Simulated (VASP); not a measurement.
# SnS2 in VASP: a series of runs

The runs below take SnS2 through single point, with PBE+D3(BJ).

Everything below comes from runs of VASP 6.6.1. Logs are shortened: lines on timing, memory, paths and dates and some standing lists are left out, and cuts for length are marked.

### 1 The cell of the first run

The cell holds a slab with vacuum, 3 atoms: a = 3.445 Å, b = 3.445 Å, c = 31.916 Å, α = 90.00°, β = 90.00°, γ = 120.00°.

### 2 Single point, PBE+D3(BJ)

INCAR

```
PREC     = Accurate       # precision mode
ENCUT    = 400            # plane-wave cutoff, eV
EDIFF    = 1E-6           # SCF threshold, eV
ISMEAR   = 0              # smearing method
SIGMA    = 0.02           # smearing width, eV
LREAL    = F              # projectors in reciprocal space
LASPH    = T              # aspherical terms in the spheres
NELM     = 120            # most SCF steps
ALGO     = Normal         # electronic algorithm
ISIF     = 2              # what is computed and relaxed
LWAVE    = F              # write WAVECAR
LCHARG   = F              # write CHGCAR
LDIPOL   = T            
IDIPOL   = 3            
DIPOL    = 0.5 0.5 0.500
GGA      = PE             # functional
IVDW     = 12             # dispersion correction
NBANDS   = 20             # bands
GGA_COMPAT= F            
NELMDL   = -8
```

KPOINTS

```
Automatic mesh
0
Gamma
  9 9 1
```

POSCAR

```
SnS2
1.0
    3.4450000000      0.0000000000      0.0000000000
   -1.7225000000      2.9834575160      0.0000000000
    0.0000000000      0.0000000000     31.9155374534
S Sn
2 1
Direct
    0.0000000000      0.0000000000      0.4571355553
    0.6666666667      0.3333333333      0.5428931586
    0.3333333333      0.6666666667      0.5000146772
```

Potentials or basis: VASP PAW PBE potentials, release 64 (S, Sn_d).

Command:

```sh
$ cat potpaw_PBE.64/S/POTCAR potpaw_PBE.64/Sn_d/POTCAR > POTCAR
$ mpirun -np 1 vasp_std > vasp.out
```

OUTCAR:

```text
PREC = Accurate
   ENCUT = 400
   EDIFF = 1E-6
   ISMEAR = 0
   LREAL = F
   LASPH = T
   NELM = 120
   ISIF = 2
   GGA = PE
   IVDW = 12
   NELMDL = -8
 IVDW          = 12

 ion  position               nearest neighbor table
   1  0.000  0.000  0.457-   3 2.41   3 2.41   3 2.41
   2  0.667  0.333  0.543-   3 2.41   3 2.41   3 2.41
   3  0.333  0.667  0.500-   2 2.41   2 2.41   2 2.41   1 2.41   1 2.41   1 2.41

  LATTYP: Found a hexagonal cell.
 ALAT       =     3.4450000000
 C/A-ratio  =     9.2643069531

  Lattice vectors:

 A1 = (   3.4450000000,   0.0000000000,   0.0000000000)
 A2 = (  -1.7225000000,   2.9834575160,   0.0000000000)
 A3 = (   0.0000000000,   0.0000000000,  31.9155374534)

Analysis of symmetry for initial positions (statically):
=====================================================================
 Subroutine PRICEL returns:
 Original cell was already a primitive cell.

 Routine SETGRP: Setting up the symmetry group for a
 hexagonal supercell.

 Subroutine GETGRP returns: Found 12 space group operations
 (whereof  6 operations were pure point group operations)
 out of a pool of 24 trial point group operations.

The static configuration has the point symmetry C_3v.
 The point group associated with its full space group is D_3d.

Analysis of symmetry for dynamics (positions and initial velocities):
=====================================================================
 Subroutine PRICEL returns:
 Original cell was already a primitive cell.

 Routine SETGRP: Setting up the symmetry group for a
 hexagonal supercell.

 Subroutine GETGRP returns: Found 12 space group operations
 (whereof  6 operations were pure point group operations)
 out of a pool of 24 trial point group operations.

The dynamic configuration has the point symmetry C_3v.
 The point group associated with its full space group is D_3d.

 Subroutine INISYM returns: Found 12 space group operations
 (whereof  6 operations are pure point group operations),
 and found     1 'primitive' translations

----------------------------------------------------------------------------------------

                                     Primitive cell

  volume of cell :     328.0282

  direct lattice vectors                    reciprocal lattice vectors
     3.445000000  0.000000000  0.000000000     0.290275762  0.167590789  0.000000000
    -1.722500000  2.983457516  0.000000000     0.000000000  0.335181579  0.000000000
[... 79 lines left out ...]
   NFREE  =      0    steps in history (QN), initial steepest desc. (CG)
   ISIF   =      2    stress and relaxation
   ISYM   =      2    0-nonsym 1-usesym 2-fastsym
   POTIM  = 0.5000    time-step for ionic-motion
   TEBEG  =    0.0;   TEEND  =   0.0 temperature during run
   PSTRESS=    0.0 pullay stress
   NELECT =      26.0000    total number of electrons
   NUPDOWN=      -1.0000    fix difference up-down
   EMIN   =  10.00;   EMAX   =-10.00  energy-range for DOS
   EFERMI =   0.00;   METHOD = LEGACY
   ISMEAR =     0;   SIGMA  =   0.02  broadening in eV -4-tet -1-fermi 0-gaus
   EFERMI_NEDOS =   21; number of points for ismear=-14 and -15
   IALGO  =     38    algorithm
   IMIX   =      4    mixing-type and parameters
     AMIX     =   0.40;   BMIX     =  1.00
     AMIX_MAG =   1.60;   BMIX_MAG =  1.00
  volume/ion in A,a.u.               =     109.34       737.88
  Fermi-wavevector in a.u.,A,eV,Ry     =   0.703227  1.328906  6.728465  0.494528
  Thomas-Fermi vector in A             =   1.788141
   LORBIT       =      0    0 simple, 1 ext, 2 COOP (PROOUT), +10 PAW based schemes
   GGA     = PE    functional components
   LHFCALC =     F    Hartree Fock is set to
   AEXX    =    0.0000 exact exchange contribution
   IVDW    =    12    specifies the selected vdW correction
   LEPSILON=     F    determine dielectric tensor
   LRPA    =     F    only Hartree local field effects (RPA)
 non-spin polarized calculation
 Gauss-broadening in eV      SIGMA  =   0.02
  energy-cutoff  :      400.00
  volume of cell :      328.03
 maximum number of plane-waves:      6015
 NGX is ok and might be reduce to    24
   NGX = 11   NGY = 11   NGZ =105

 dipolmoment           0.000000      0.000000     -0.000000 electrons x Angstroem

 number of electron      26.0000006 magnetization

 dipolmoment           0.000000      0.000000      0.000139 electrons x Angstroem

 Free energy of the ion-electron system (eV)
  ---------------------------------------------------
  ext. energy  EPLUGINS =         0.00000000
  ---------------------------------------------------
  free energy    TOTEN  =       -12.28855129 eV

  energy without entropy =      -12.28855129  energy(sigma->0) =      -12.28855129

 E-fermi :  -4.1849     XC(G=0):  -2.1669

 val. band max:       -4.2799076965   @ k =   0.1111   0.0000   0.0000
 cond. band min:      -2.1911512882   @ k =   0.4444   0.0000   0.0000
 fundamental gap:      2.0887564082
 Fermi energy:        -4.1848906542

 k-point     1 :       0.0000    0.0000    0.0000
  band No.  band energies     occupation
      1     -25.2235      2.00000
      2     -25.2235      2.00000
      3     -25.1296      2.00000
      4     -25.0716      2.00000
      5     -25.0716      2.00000
      6     -19.2867      2.00000
[... 265 lines left out ...]
     19       5.1519      0.00000
     20       5.1526      0.00000

------------------------ aborting loop because EDIFF is reached ----------------------------------------

 vacuum level on the upper side and lower side of the slab       (xc-potential included)        -0.010        -0.013

 Edisp (eV)   -0.81256

 E8    (eV) :    -0.3562

  FORCE on cell =-STRESS in cart. coord.  units (eV):
  Direction    XX          YY          ZZ          XY          YZ          ZX
  --------------------------------------------------------------------------------------
  -------------------------------------------------------------------------------------
  Total       8.89526     8.89526     7.96329     0.00000     0.00000     0.00000
  in kB      43.44683    43.44683    38.89484     0.00000     0.00000     0.00000
  external pressure =       41.93 kB  Pullay stress =        0.00 kB

 VOLUME and BASIS-vectors are now :
 -----------------------------------------------------------------------------
  energy-cutoff  :      400.00
  volume of cell :      328.03
      direct lattice vectors                 reciprocal lattice vectors
     3.445000000  0.000000000  0.000000000     0.290275762  0.167590789  0.000000000
    -1.722500000  2.983457516  0.000000000     0.000000000  0.335181579  0.000000000
     0.000000000  0.000000000 31.915537453     0.000000000  0.000000000  0.031332701

 POSITION                                       TOTAL-FORCE (eV/Angst)
 -----------------------------------------------------------------------------------
      0.00000      0.00000     14.58973        -0.000000      0.000000     -2.920126
      1.72250      0.99449     17.32673         0.000000     -0.000000      2.920126
     -0.00000      1.98897     15.95824         0.000000      0.000000     -0.000000
 -----------------------------------------------------------------------------------
    total drift:                               -0.000000      0.000000      0.021272

  FREE ENERGIE OF THE ION-ELECTRON SYSTEM (eV)
  ---------------------------------------------------
  free  energy   TOTEN  =       -13.1011158722 eV

  energy  without entropy=      -13.1011158722  energy(sigma->0) =      -13.10111587

 vacuum level on the upper side and lower side of the slab         2.287         2.284
```

OSZICAR:

```text
N       E                     dE             d eps       ncg     rms          rms(c)
DAV:   1     0.179929148699E+03    0.17993E+03   -0.97847E+03   576   0.824E+02
DAV:   2     0.856744771888E+01   -0.17136E+03   -0.16433E+03   644   0.212E+02
DAV:   3    -0.122656577584E+02   -0.20833E+02   -0.20769E+02   588   0.883E+01
[... 17 lines left out ...]
DAV:  21    -0.122885377053E+02   -0.19745E-04   -0.20698E-07   492   0.227E-03    0.203E-03
DAV:  22    -0.122885450647E+02   -0.73594E-05   -0.67111E-08   560   0.173E-03    0.226E-03
DAV:  23    -0.122885495389E+02   -0.44743E-05   -0.79907E-08   512   0.195E-03    0.782E-04
DAV:  24    -0.122885508666E+02   -0.13277E-05   -0.30080E-08   528   0.151E-03    0.347E-04
DAV:  25    -0.122885512864E+02   -0.41977E-06   -0.45299E-09   512   0.532E-04
   1 F= -.13101116E+02 E0= -.13101116E+02  d E =-.131776E-12
```

stdout:

```text
POSCAR found type information on POSCAR S Sn
 POSCAR found :  2 types and       3 ions
 scaLAPACK will be used
 LDA part: xc-table for (Slater+PW92), standard interpolation
 POSCAR, INCAR and KPOINTS ok, starting setup
 FFT: planning ... GRIDC
 FFT: planning ... GRID_SOFT
 FFT: planning ... GRID
 WAVECAR not read
 entering main loop
```

Run time: 1.9 min. Hardware: 1 thread of AMD EPYC 9R45 (Zen 5), shared host; peak memory 0.31 GiB.

Results:

```
Free energy                : -13.1011 eV
Largest force              : 2.920 eV/Å
Band gap on the k mesh     : 2.09 eV, indirect (least direct gap 2.37 eV)
Dispersion energy per atom : -0.271 eV
```

Forces on the atoms (eV/Å):
```
S    0.000  0.000 -2.920
S    0.000  0.000  2.920
Sn   0.000  0.000  0.000
```

Levels at points of the mesh, in eV from the valence-band top:
```
           k point  band 9  band 10  band 11  band 12  band 13  band 14  band 15  band 16  band 17  band 18
(0.00, 0.00, 0.00)   -1.18    -0.67    -0.67    -0.11    -0.11     3.80     4.11     5.84     5.84     6.21
```

Caveat: spin-orbit coupling is left out, which moves the levels of the heavy elements.

### 3 Single point, PBE+D3(BJ)

INCAR

```
PREC = Accurate
ENCUT = 400
EDIFF = 1E-6
ISMEAR = 0
SIGMA = 0.02
LREAL = F
LASPH = T
NELM = 120
ALGO = Normal
ISIF = 2
LWAVE = F
LCHARG = F
LDIPOL = T
IDIPOL = 3
DIPOL = 0.5 0.5 0.500
GGA = PE
IVDW = 12
NBANDS = 20
GGA_COMPAT = F
NELMDL = -8
```

KPOINTS is that of step 2.

POSCAR

```
SnS2
1.0
    3.4450000000      0.0000000000      0.0000000000
   -1.7225000000      2.9834575160      0.0000000000
    0.0000000000      0.0000000000     31.9155374534
S Sn
2 1
Direct
    0.0000000000      0.0000000000      0.4547229373
    0.6666666667      0.3333333333      0.5453057766
    0.3333333333      0.6666666667      0.5000146952
```

Potentials or basis: VASP PAW PBE potentials, release 64 (S, Sn_d).

Command:

```sh
$ cat potpaw_PBE.64/S/POTCAR potpaw_PBE.64/Sn_d/POTCAR > POTCAR
$ mpirun -np 1 vasp_std > vasp.out
```

Run time: 95 s. Hardware: 1 thread of AMD EPYC 9R45 (Zen 5), shared host; peak memory 0.29 GiB.

It converged, with:

```
Free energy                : -13.4508 eV
Largest force              : 1.641 eV/Å
Band gap on the k mesh     : 1.83 eV, indirect (least direct gap 2.21 eV)
Dispersion energy per atom : -0.267 eV
```

Forces in eV/Å, atoms in the order of the input:
```
S    0.000  0.000 -1.641
S    0.000  0.000  1.641
Sn   0.000  0.000  0.000
```

Levels at points of the mesh, in eV from the valence-band top:
```csv
k point,band 11,band 12,band 13,band 14,band 15,band 16
"(0.00, 0.00, 0.00)",-0.56,-0.06,-0.06,3.45,4.19,5.86
```

Caveat: spin-orbit coupling is left out, which moves the levels of the heavy elements.

### 4 Single point, PBE+D3(BJ)

INCAR

```
SYSTEM = SnS2
  PREC = Accurate
  ENCUT = 400
  EDIFF = 1E-6
  ISMEAR = 0
  SIGMA = 0.02
  LREAL = .FALSE.
  LASPH = .TRUE.
  NELM = 120
  ALGO = Normal
  ISIF = 2
  LWAVE = .FALSE.
  LCHARG = .TRUE.
  LDIPOL = .TRUE.
  IDIPOL = 3
  DIPOL = 0.5 0.5 0.500
  GGA = PE
  IVDW = 12
  LELF = .TRUE.
  LVHAR = .TRUE.
  LVACPOTAV = .TRUE.
  NBANDS = 20
  GGA_COMPAT = .FALSE.
  NELMDL = -8
```

KPOINTS

```
regular mesh
0
G
  9 9 1
  0 0 0
```

POSCAR

```
SnS2
1.0
    3.4450000000      0.0000000000      0.0000000000
   -1.7225000000      2.9834575160      0.0000000000
    0.0000000000      0.0000000000     31.9155374534
S Sn
2 1
Direct
    0.0000000000      0.0000000000      0.4523103193
    0.6666666667      0.3333333333      0.5477183946
    0.3333333333      0.6666666667      0.5000147132
```

Potentials or basis: VASP PAW PBE potentials, release 64 (S, Sn_d).

Command:

```sh
$ cat potpaw_PBE.64/S/POTCAR potpaw_PBE.64/Sn_d/POTCAR > POTCAR
$ mpirun -np 1 vasp_std > vasp.out
```

OUTCAR:

```text
SYSTEM = SnS2
   PREC = Accurate
   ENCUT = 400
   EDIFF = 1E-6
   ISMEAR = 0
   LREAL = .FALSE.
   LASPH = .TRUE.
   NELM = 120
   ISIF = 2
   GGA = PE
   IVDW = 12
   NELMDL = -8
 IVDW          = 12

 ion  position               nearest neighbor table
   1  0.000  0.000  0.452-   3 2.50   3 2.50   3 2.50
   2  0.667  0.333  0.548-   3 2.50   3 2.50   3 2.50
   3  0.333  0.667  0.500-   2 2.50   2 2.50   2 2.50   1 2.50   1 2.50   1 2.50

  LATTYP: Found a hexagonal cell.
 ALAT       =     3.4450000000
 C/A-ratio  =     9.2643069531

  Lattice vectors:

 A1 = (   3.4450000000,   0.0000000000,   0.0000000000)
 A2 = (  -1.7225000000,   2.9834575160,   0.0000000000)
 A3 = (   0.0000000000,   0.0000000000,  31.9155374534)

Analysis of symmetry for initial positions (statically):
=====================================================================
 Subroutine PRICEL returns:
 Original cell was already a primitive cell.

 Routine SETGRP: Setting up the symmetry group for a
 hexagonal supercell.

 Subroutine GETGRP returns: Found 12 space group operations
 (whereof  6 operations were pure point group operations)
 out of a pool of 24 trial point group operations.

The static configuration has the point symmetry C_3v.
 The point group associated with its full space group is D_3d.

Analysis of symmetry for dynamics (positions and initial velocities):
=====================================================================
 Subroutine PRICEL returns:
 Original cell was already a primitive cell.

 Routine SETGRP: Setting up the symmetry group for a
 hexagonal supercell.

 Subroutine GETGRP returns: Found 12 space group operations
 (whereof  6 operations were pure point group operations)
 out of a pool of 24 trial point group operations.

The dynamic configuration has the point symmetry C_3v.
 The point group associated with its full space group is D_3d.
[... 110 lines left out ...]
  Fermi-wavevector in a.u.,A,eV,Ry     =   0.703227  1.328906  6.728465  0.494528
  Thomas-Fermi vector in A             =   1.788141
   LORBIT       =      0    0 simple, 1 ext, 2 COOP (PROOUT), +10 PAW based schemes
   GGA     = PE    functional components
   LHFCALC =     F    Hartree Fock is set to
   AEXX    =    0.0000 exact exchange contribution
   IVDW    =    12    specifies the selected vdW correction
   LEPSILON=     F    determine dielectric tensor
   LRPA    =     F    only Hartree local field effects (RPA)
 non-spin polarized calculation
 Gauss-broadening in eV      SIGMA  =   0.02
  energy-cutoff  :      400.00
  volume of cell :      328.03
 maximum number of plane-waves:      6015
 NGX is ok and might be reduce to    24
   NGX = 11   NGY = 11   NGZ =105

 dipolmoment           0.000000      0.000000     -0.000000 electrons x Angstroem

 number of electron      26.0000006 magnetization

 dipolmoment           0.000000      0.000000      0.000155 electrons x Angstroem

 Free energy of the ion-electron system (eV)
  ---------------------------------------------------
  ext. energy  EPLUGINS =         0.00000000
  ---------------------------------------------------
  free energy    TOTEN  =       -12.82560495 eV

  energy without entropy =      -12.82560495  energy(sigma->0) =      -12.82560495

 E-fermi :  -3.8157     XC(G=0):  -2.2266

 val. band max:       -3.9231878707   @ k =   0.1111   0.0000   0.0000
 cond. band min:      -2.3876877345   @ k =   0.4444   0.0000   0.0000
 fundamental gap:      1.5355001362
 Fermi energy:        -3.8157456748

 k-point     1 :       0.0000    0.0000    0.0000
  band No.  band energies     occupation
      1     -25.0723      2.00000
      2     -25.0723      2.00000
      3     -24.9873      2.00000
      4     -24.9438      2.00000
      5     -24.9438      2.00000
      6     -18.4966      2.00000
[... 265 lines left out ...]
     19       5.6077      0.00000
     20       5.6092      0.00000

------------------------ aborting loop because EDIFF is reached ----------------------------------------

 vacuum level on the upper side and lower side of the slab       (xc-potential included)        -0.135        -0.137

 Edisp (eV)   -0.78708

 E8    (eV) :    -0.3449

  FORCE on cell =-STRESS in cart. coord.  units (eV):
  Direction    XX          YY          ZZ          XY          YZ          ZX
  --------------------------------------------------------------------------------------
  -------------------------------------------------------------------------------------
  Total       5.21222     5.21222     1.44945     0.00000     0.00000    -0.00000
  in kB      25.45787    25.45787     7.07948     0.00000     0.00000    -0.00000
  external pressure =       19.33 kB  Pullay stress =        0.00 kB

 VOLUME and BASIS-vectors are now :
 -----------------------------------------------------------------------------
  energy-cutoff  :      400.00
  volume of cell :      328.03
      direct lattice vectors                 reciprocal lattice vectors
     3.445000000  0.000000000  0.000000000     0.290275762  0.167590789  0.000000000
    -1.722500000  2.983457516  0.000000000     0.000000000  0.335181579  0.000000000
     0.000000000  0.000000000 31.915537453     0.000000000  0.000000000  0.031332701

 POSITION                                       TOTAL-FORCE (eV/Angst)
 -----------------------------------------------------------------------------------
      0.00000      0.00000     14.43573         0.000000     -0.000000     -0.485069
      1.72250      0.99449     17.48073        -0.000000     -0.000000      0.485069
     -0.00000      1.98897     15.95824         0.000000      0.000000      0.000000
 -----------------------------------------------------------------------------------
    total drift:                               -0.000000      0.000000      0.022559

  FREE ENERGIE OF THE ION-ELECTRON SYSTEM (eV)
  ---------------------------------------------------
  free  energy   TOTEN  =       -13.6126838994 eV

  energy  without entropy=      -13.6126838994  energy(sigma->0) =      -13.61268390

 vacuum level on the upper side and lower side of the slab         2.287         2.284
```

OSZICAR:

```text
N       E                     dE             d eps       ncg     rms          rms(c)
DAV:   1     0.174815187588E+03    0.17482E+03   -0.97371E+03   576   0.824E+02
DAV:   2     0.760074154088E+01   -0.16721E+03   -0.15998E+03   644   0.210E+02
DAV:   3    -0.126935257492E+02   -0.20294E+02   -0.20216E+02   596   0.866E+01
[... 17 lines left out ...]
DAV:  21    -0.128255948420E+02   -0.75686E-05   -0.98522E-08   548   0.142E-03    0.160E-03
DAV:  22    -0.128256016847E+02   -0.68426E-05   -0.17458E-07   484   0.120E-03    0.103E-03
DAV:  23    -0.128256032224E+02   -0.15377E-05   -0.18067E-08   524   0.521E-04    0.254E-04
DAV:  24    -0.128256044814E+02   -0.12590E-05   -0.22456E-08   476   0.474E-04    0.154E-04
DAV:  25    -0.128256049498E+02   -0.46840E-06   -0.55098E-09   508   0.264E-04
   1 F= -.13612684E+02 E0= -.13612684E+02  d E =-.244665E-15
```

Wall time 1.9 min (1 thread of AMD EPYC 9R45 (Zen 5), shared host); peak memory 0.31 GiB.

What came out:

```yaml
Free_energy: -13.6127 eV
Largest_force: 0.485 eV/Å
Band_gap_on_the_k_mesh: 1.54 eV, indirect (least direct gap 1.99 eV)
Dispersion_energy_per_atom: -0.262 eV
Ionisation_potential_of_the_upper_face: 6.21 eV
```

Forces on the atoms (eV/Å):
```
S    0.000  0.000 -0.485
S    0.000  0.000  0.485
Sn   0.000  0.000  0.000
```

Levels at points of the mesh, in eV from the valence-band top:
```csv
k point,band 10,band 11,band 12,band 13,band 14,band 15,band 16,band 17
"(0.00, 0.00, 0.00)",-0.45,-0.45,-0.02,-0.02,3.05,4.27,5.84,5.87
```

Caveat: spin-orbit coupling is left out, which moves the levels of the heavy elements.
